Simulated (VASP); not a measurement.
# PrGa7As8 (F-43m) in VASP: single point with PBEsol+U

Aim: the single point of PrGa7As8 with PBEsol+U.

Everything below comes from runs of VASP 6.6.1. Logs are shortened: lines on timing, memory, paths and dates and some standing lists are left out, and cuts for length are marked.

## (1) The cell of the first run

It takes space group F-43m (No. 216, cubic). The conventional cell has a = 11.307 Å, b = 11.307 Å, c = 11.307 Å, α = 90.00°, β = 90.00°, γ = 90.00°. Pr (site symmetry -43m) has 4 As at 2.68 Å within 3.5 Å. Within 3.2 Å of Ga (site symmetry 2mm) lie 4 As at 2.39 to 2.44 Å. Within 3.2 Å of Ga (site symmetry -43m) lie 4 As at 2.45 Å. As (site symmetry 3m) has 3 Ga at 2.39 Å and 1 Pr at 2.68 Å within 3.2 Å. As (site symmetry 3m) has 4 Ga at 2.44 to 2.45 Å within 3.2 Å.

## (2) Single point, PBEsol+U, collinear spin

Contents of INCAR:

```
PREC = Accurate
ENCUT = 600
EDIFF = 1E-6
ISMEAR = 0
SIGMA = 0.05
LREAL = F
LASPH = T
NELM = 200
ALGO = Normal
ISIF = 2
LWAVE = F
LCHARG = F
ISPIN = 2
MAGMOM = 2.21 0 0 0 0 0 0 0 -0.05 -0.05 -0.05 0 -0.05 0 0 0
LORBIT = 11
LMAXMIX = 6
LDAU = T
LDAUTYPE = 2
LDAUL = 3 -1 -1
LDAUU = 6 0 0
LDAUJ = 0 0 0
LDAUPRINT = 1
GGA = PS
NBANDS = 90
GGA_COMPAT = F
```

Contents of KPOINTS:

```
Automatic mesh
0
Gamma
  3 3 3
```

Contents of POSCAR:

```
PrGa7As8
1.0
    0.0000000000      5.6537000000      5.6537000000
    5.6537000000      0.0000000000      5.6537000000
    5.6537000000      5.6537000000      0.0000000000
Pr Ga As
1 7 8
Direct
    1.0000000000      0.0000000000      0.0000000000
    0.9988923165      0.9988923165      0.5011076835
    0.9988923165      0.5011076835      0.9988923165
    0.9988923165      0.5011076835      0.5011076835
    0.5011076835      0.9988923165      0.9988923165
    0.5011076835      0.9988923165      0.5011076835
    0.5011076835      0.5011076835      0.9988923165
    0.5000000000      0.5000000000      0.5000000000
    0.1368243737      0.1368243737      0.1368243737
    0.1368243737      0.1368243737      0.5895268789
    0.1368243737      0.5895268789      0.1368243737
    0.1254051843      0.6248649386      0.6248649386
    0.5895268789      0.1368243737      0.1368243737
    0.6248649386      0.1254051843      0.6248649386
    0.6248649386      0.6248649386      0.1254051843
    0.6248649386      0.6248649386      0.6248649386
```

Potentials or basis: VASP PAW PBE potentials, release 64 (Pr, Ga_d, As).

The run is started by

```console
cat potpaw_PBE.64/Pr/POTCAR potpaw_PBE.64/Ga_d/POTCAR potpaw_PBE.64/As/POTCAR > POTCAR
mpirun -np 1 vasp_std > vasp.out
```

OUTCAR:

```text
PREC = Accurate
   ENCUT = 600
   EDIFF = 1E-6
   ISMEAR = 0
   LREAL = F
   LASPH = T
   NELM = 200
   ISIF = 2
   ISPIN = 2
   LORBIT = 11
   GGA = PS

 ion  position               nearest neighbor table
   1  0.000  0.000  0.000-  10 2.68  11 2.68  13 2.68   9 2.68
   2  0.999  0.999  0.501-   9 2.39  10 2.39  12 2.44  14 2.44
   3  0.999  0.501  0.999-   9 2.39  11 2.39  12 2.44  15 2.44
   4  0.999  0.501  0.501-  10 2.39  11 2.39  16 2.44  12 2.44
   5  0.501  0.999  0.999-   9 2.39  13 2.39  14 2.44  15 2.44
   6  0.501  0.999  0.501-  10 2.39  13 2.39  16 2.44  14 2.44
[... 8 lines left out ...]
  15  0.625  0.625  0.125-   3 2.44   5 2.44   7 2.44   8 2.45
  16  0.625  0.625  0.625-   4 2.44   6 2.44   7 2.44   8 2.45

  LATTYP: Found a face centered cubic cell.
 ALAT       =    11.3074000000

  Lattice vectors:

 A1 = (   0.0000000000,   5.6537000000,   5.6537000000)
 A2 = (   5.6537000000,   0.0000000000,   5.6537000000)
 A3 = (   5.6537000000,   5.6537000000,   0.0000000000)

Analysis of symmetry for initial positions (statically):
=====================================================================
 Subroutine PRICEL returns:
 Original cell was already a primitive cell.

 Routine SETGRP: Setting up the symmetry group for a
 face centered cubic supercell.

 Subroutine GETGRP returns: Found 24 space group operations
 (whereof 24 operations were pure point group operations)
 out of a pool of 48 trial point group operations.

The static configuration has the point symmetry T_d .

Analysis of symmetry for dynamics (positions and initial velocities):
=====================================================================
 Subroutine PRICEL returns:
 Original cell was already a primitive cell.

 Routine SETGRP: Setting up the symmetry group for a
 face centered cubic supercell.

 Subroutine GETGRP returns: Found 24 space group operations
 (whereof 24 operations were pure point group operations)
 out of a pool of 48 trial point group operations.

The dynamic configuration has the point symmetry T_d .

Analysis of structural, dynamic, and magnetic symmetry:
=====================================================================
 Subroutine PRICEL returns:
 Original cell was already a primitive cell.

 Routine SETGRP: Setting up the symmetry group for a
 face centered cubic supercell.

 Subroutine GETGRP returns: Found 24 space group operations
 (whereof 24 operations were pure point group operations)
 out of a pool of 48 trial point group operations.

The overall configuration has the point symmetry T_d .

 Subroutine INISYM returns: Found 24 space group operations
 (whereof 24 operations are pure point group operations),
 and found     1 'primitive' translations

----------------------------------------------------------------------------------------

                                     Primitive cell

  volume of cell :     361.4334

  direct lattice vectors                    reciprocal lattice vectors
     0.000000000  5.653700000  5.653700000    -0.088437660  0.088437660  0.088437660
     5.653700000  0.000000000  5.653700000     0.088437660 -0.088437660  0.088437660
     5.653700000  5.653700000  0.000000000     0.088437660  0.088437660 -0.088437660

  length of vectors
     7.995539218  7.995539218  7.995539218     0.153178521  0.153178521  0.153178521

  position of ions in fractional coordinates (direct lattice)
     0.000000000  0.000000000  0.000000000
     0.998892316  0.998892316  0.501107684
     0.998892316  0.501107684  0.998892316
     0.998892316  0.501107684  0.501107684
     0.501107684  0.998892316  0.998892316
     0.501107684  0.998892316  0.501107684
[... 8 lines left out ...]
     0.624864939  0.624864939  0.125405184
[... 123 lines left out ...]
 -0.2314 -0.0000  0.3046  0.0000 -0.0000  0.0000 -0.0000
  0.0000  0.0000  0.0000  0.0058 -0.0000  0.0000 -0.0000
  0.0000 -0.0000 -0.0000 -0.0000  0.3046  0.0000  0.2314
 -0.0000 -0.0000  0.0000  0.0000  0.0000  0.4838 -0.0000
  0.0000  0.0000 -0.0000 -0.0000  0.2314 -0.0000  0.1851

spin component  2

  0.0044 -0.0000  0.0007 -0.0000 -0.0000  0.0000  0.0000
 -0.0000  0.0088 -0.0000 -0.0000 -0.0000 -0.0000 -0.0000
  0.0007 -0.0000  0.0040 -0.0000  0.0000 -0.0000  0.0000
 -0.0000 -0.0000 -0.0000  0.0050  0.0000  0.0000  0.0000
 -0.0000 -0.0000  0.0000  0.0000  0.0040 -0.0000 -0.0007
  0.0000 -0.0000 -0.0000  0.0000 -0.0000  0.0035  0.0000
  0.0000 -0.0000  0.0000  0.0000 -0.0007  0.0000  0.0044

 occupancies and eigenvectors

  o =  0.0035  v =  0.0000  0.0000  0.0000  0.0000  0.0000  0.0000  0.0000 -0.0000  0.0000  0.0000  0.0000  0.0000  1.0000  0.0000      0.0000  0.0000  0.0000  0.0000  0.0000  0.0000  0.0000  0.0000  0.0000  0.0000  0.0000  0.0000  0.0000  0.0000
  o =  0.0035  v =  0.0000  0.0000  0.0000  0.0000  0.0000  0.0000  0.0000 -0.0062  0.0000  0.0080 -0.0000 -0.7905  0.0000 -0.6123      0.0000  0.0000  0.0000  0.0000  0.0000  0.0000  0.0000  0.0000  0.0000  0.0000  0.0000  0.0000  0.0000  0.0000
  o =  0.0035  v =  0.0000  0.0000  0.0000  0.0000  0.0000  0.0000  0.0000 -0.6123  0.0000  0.7905 -0.0000  0.0080 -0.0000  0.0062      0.0000  0.0000  0.0000  0.0000  0.0000  0.0000  0.0000  0.0000  0.0000  0.0000  0.0000  0.0000  0.0000  0.0000
  o =  0.0050  v =  0.0000  0.0000  0.0000  0.0000  0.0000  0.0000  0.0000  0.0065  0.0000  0.0050  0.0000  0.6124 -0.0000 -0.7905      0.0000  0.0000  0.0000  0.0000  0.0000  0.0000  0.0000  0.0000  0.0000  0.0000  0.0000  0.0000  0.0000  0.0000
  o =  0.0050  v =  0.0000  0.0000  0.0000  0.0000  0.0000  0.0000  0.0000  0.7905  0.0000  0.6124  0.0000 -0.0050 -0.0000  0.0065      0.0000  0.0000  0.0000  0.0000  0.0000  0.0000  0.0000  0.0000  0.0000  0.0000  0.0000  0.0000  0.0000  0.0000
  o =  0.0050  v =  0.0000  0.0000  0.0000  0.0000  0.0000  0.0000  0.0000  0.0000  0.0000  0.0000 -1.0000  0.0000  0.0000 -0.0000      0.0000  0.0000  0.0000  0.0000  0.0000  0.0000  0.0000  0.0000  0.0000  0.0000  0.0000  0.0000  0.0000  0.0000
  o =  0.0058  v = -0.0001  0.0000 -0.0001  0.9999 -0.0067  0.0000  0.0087  0.0000  0.0000  0.0000  0.0000  0.0000  0.0000  0.0000      0.0000  0.0000  0.0000  0.0000  0.0000  0.0000  0.0000  0.0000  0.0000  0.0000  0.0000  0.0000  0.0000  0.0000
  o =  0.0058  v = -0.0070 -0.0000 -0.0054 -0.0110 -0.6123 -0.0000  0.7905  0.0000  0.0000  0.0000  0.0000  0.0000  0.0000  0.0000      0.0000  0.0000  0.0000  0.0000  0.0000  0.0000  0.0000  0.0000  0.0000  0.0000  0.0000  0.0000  0.0000  0.0000
  o =  0.0058  v =  0.7905  0.0000  0.6123  0.0000 -0.0054  0.0000  0.0070  0.0000  0.0000  0.0000  0.0000  0.0000  0.0000  0.0000      0.0000  0.0000  0.0000  0.0000  0.0000  0.0000  0.0000  0.0000  0.0000  0.0000  0.0000  0.0000  0.0000  0.0000
  o =  0.0088  v =  0.0000  0.0000  0.0000  0.0000  0.0000  0.0000  0.0000  0.0000 -1.0000  0.0000 -0.0000 -0.0000  0.0000  0.0000      0.0000  0.0000  0.0000  0.0000  0.0000  0.0000  0.0000  0.0000  0.0000  0.0000  0.0000  0.0000  0.0000  0.0000
  o =  0.4838  v =  0.0000 -0.0000  0.0000 -0.0000 -0.0163  0.9998 -0.0126  0.0000  0.0000  0.0000  0.0000  0.0000  0.0000  0.0000      0.0000  0.0000  0.0000  0.0000  0.0000  0.0000  0.0000  0.0000  0.0000  0.0000  0.0000  0.0000  0.0000  0.0000
  o =  0.4838  v =  0.0000 -0.0000 -0.0000 -0.0000  0.7904  0.0206  0.6122  0.0000  0.0000  0.0000  0.0000  0.0000  0.0000  0.0000      0.0000  0.0000  0.0000  0.0000  0.0000  0.0000  0.0000  0.0000  0.0000  0.0000  0.0000  0.0000  0.0000  0.0000
  o =  0.4838  v = -0.6124  0.0000  0.7906 -0.0000 -0.0000  0.0000  0.0000  0.0000  0.0000  0.0000  0.0000  0.0000  0.0000  0.0000      0.0000  0.0000  0.0000  0.0000  0.0000  0.0000  0.0000  0.0000  0.0000  0.0000  0.0000  0.0000  0.0000  0.0000
  o =  0.5183  v =  0.0000 -1.0000  0.0000  0.0000 -0.0000 -0.0000 -0.0000  0.0000  0.0000  0.0000  0.0000  0.0000  0.0000  0.0000      0.0000  0.0000  0.0000  0.0000  0.0000  0.0000  0.0000  0.0000  0.0000  0.0000  0.0000  0.0000  0.0000  0.0000

 number of electron     144.0000050 magnetization       1.9257017

 Free energy of the ion-electron system (eV)
  ---------------------------------------------------
  ext. energy  EPLUGINS =         0.00000000
  ---------------------------------------------------
  free energy    TOTEN  =       -70.27923872 eV

  energy without entropy =      -70.25197214  energy(sigma->0) =      -70.26560543

 E-fermi :   4.6370     XC(G=0):  -9.9030

 val. band max:        4.6231041369   @ k =   0.3333   0.0000   0.0000
 cond. band min:       4.6679423730   @ k =   0.3333   0.3333   0.0000
 fundamental gap:      0.0448382361
 Fermi energy:         4.6370425366

 spin component 1

 k-point     1 :       0.0000    0.0000    0.0000
  band No.  band energies     occupation
      1     -31.2386      1.00000
      2     -13.4486      1.00000
      3     -13.4486      1.00000
      4     -13.4486      1.00000
      5     -10.7743      1.00000
      6     -10.7743      1.00000
[... 337 lines left out ...]
     83       7.3733      0.00000
     84       7.4325      0.00000
 Fermi energy:         4.6370425366

 spin component 2

 k-point     1 :       0.0000    0.0000    0.0000
  band No.  band energies     occupation
      1     -30.2915      1.00000
      2     -12.7846      1.00000
      3     -12.7846      1.00000
      4     -12.7846      1.00000
      5     -10.7746      1.00000
      6     -10.7746      1.00000
[... 337 lines left out ...]
     83       7.9240      0.00000
     84       8.0667      0.00000
 [bands above 84 left out]

------------------------ aborting loop because EDIFF is reached ----------------------------------------

  FORCE on cell =-STRESS in cart. coord.  units (eV):
  Direction    XX          YY          ZZ          XY          YZ          ZX
  --------------------------------------------------------------------------------------
  -------------------------------------------------------------------------------------
  Total       13.1335354     13.1335354     13.1335354     -0.0000000      0.0000000     -0.0000000
  in kB       58.2188949     58.2188949     58.2188949     -0.0000000      0.0000000     -0.0000000
  external PRESSURE =      58.2188949 kB  Pullay stress =       0.0000000 kB

 VOLUME and BASIS-vectors are now :
 -----------------------------------------------------------------------------
  energy-cutoff  :      600.00
  volume of cell :      361.43
      direct lattice vectors                 reciprocal lattice vectors
     0.000000000  5.653700000  5.653700000    -0.088437660  0.088437660  0.088437660
     5.653700000  0.000000000  5.653700000     0.088437660 -0.088437660  0.088437660
     5.653700000  5.653700000  0.000000000     0.088437660  0.088437660 -0.088437660

 POSITION                                       TOTAL-FORCE (eV/Angst)
 -----------------------------------------------------------------------------------
      0.00000      0.00000      0.00000        -0.000000     -0.000000     -0.000000
      8.48055      8.48055     11.29487        -0.000000     -0.000000     -0.020203
      8.48055     11.29487      8.48055        -0.000000     -0.020203     -0.000000
      5.66623      8.48055      8.48055         0.020203     -0.000000     -0.000000
     11.29487      8.48055      8.48055        -0.020203     -0.000000     -0.000000
      8.48055      5.66623      8.48055        -0.000000      0.020203     -0.000000
[... 8 lines left out ...]
      4.24180      4.24180      7.06560        -0.001464     -0.001464      0.001464
      7.06560      7.06560      7.06560         0.001464      0.001464      0.001464
 -----------------------------------------------------------------------------------
    total drift:                                0.000003      0.000003      0.000003

  FREE ENERGIE OF THE ION-ELECTRON SYSTEM (eV)
  ---------------------------------------------------
  free  energy   TOTEN  =       -70.2792387175 eV

  energy  without entropy=      -70.2519721367  energy(sigma->0) =      -70.26560543

 total charge

# of ion       s       p       d       f       tot
--------------------------------------------------
    1        1.979   5.318   0.745   2.018  10.060
    2        0.881   0.831  10.005   0.000  11.718
    3        0.881   0.831  10.005   0.000  11.718
    4        0.881   0.831  10.005   0.000  11.718
    5        0.881   0.831  10.005   0.000  11.718
    6        0.881   0.831  10.005   0.000  11.718
[... 8 lines left out ...]
   15        1.215   1.589   0.032   0.000   2.836
   16        1.215   1.589   0.032   0.000   2.836
--------------------------------------------------
tot         17.866  24.196  71.038   2.018 115.118

 magnetization (x)

# of ion       s       p       d       f       tot
--------------------------------------------------
    1       -0.013  -0.036   0.031   1.951   1.932
    2        0.002  -0.001  -0.001   0.000  -0.000
    3        0.002  -0.001  -0.001   0.000  -0.000
    4        0.002  -0.001  -0.001   0.000  -0.000
    5        0.002  -0.001  -0.001   0.000  -0.000
    6        0.002  -0.001  -0.001   0.000  -0.000
[... 8 lines left out ...]
   15       -0.001  -0.003   0.000   0.000  -0.003
   16       -0.001  -0.003   0.000   0.000  -0.003
--------------------------------------------------
tot         -0.014  -0.157   0.030   1.951   1.809
```

Run time: 67 min. Hardware: 1 thread of Intel Xeon 8259CL, shared host; peak memory 0.96 GiB.

Results:

| Item | Value |
| --- | --- |
| Free energy | -70.2792 eV |
| Pressure | 5.8 GPa |
| Largest force | 0.035 eV/Å |
| Net moment | 1.93 μB per cell |
| Site moments | Pr +1.93; Ga -0.00; As -0.03, -0.00 (each value once) μB |
| Valence electrons inside the program's atomic spheres | Pr 10.06; Ga 11.72, 11.68 (each value once); As 2.93, 2.84 (each value once) |

Forces on the atoms (eV/Å):
```
Pr   0.000  0.000  0.000
Ga   0.000  0.000 -0.020
Ga   0.000 -0.020  0.000
Ga   0.020  0.000  0.000
Ga  -0.020  0.000  0.000
Ga   0.000  0.020  0.000
Ga   0.000  0.000  0.020
Ga   0.000  0.000  0.000
As  -0.020 -0.020 -0.020
As   0.020  0.020 -0.020
As   0.020 -0.020  0.020
As   0.001 -0.001 -0.001
As  -0.020  0.020  0.020
As  -0.001  0.001 -0.001
As  -0.001 -0.001  0.001
As   0.001  0.001  0.001
```

Eigenvalues of the final occupation matrices:
```
    site  spin  trace                         eigenvalues
site 1 f     1   1.99  0.01 0.01 0.01 0.48 0.48 0.48 0.52
site 1 f     2   0.03  0.00 0.00 0.00 0.00 0.00 0.01 0.01
```

Caveat: the magnetic or orbital state may not be the lowest; the cell stands under pressure; the PAW data sets were made with another functional, which shifts forces and pressure a little; spin-orbit coupling is left out, which moves the levels of the heavy elements.
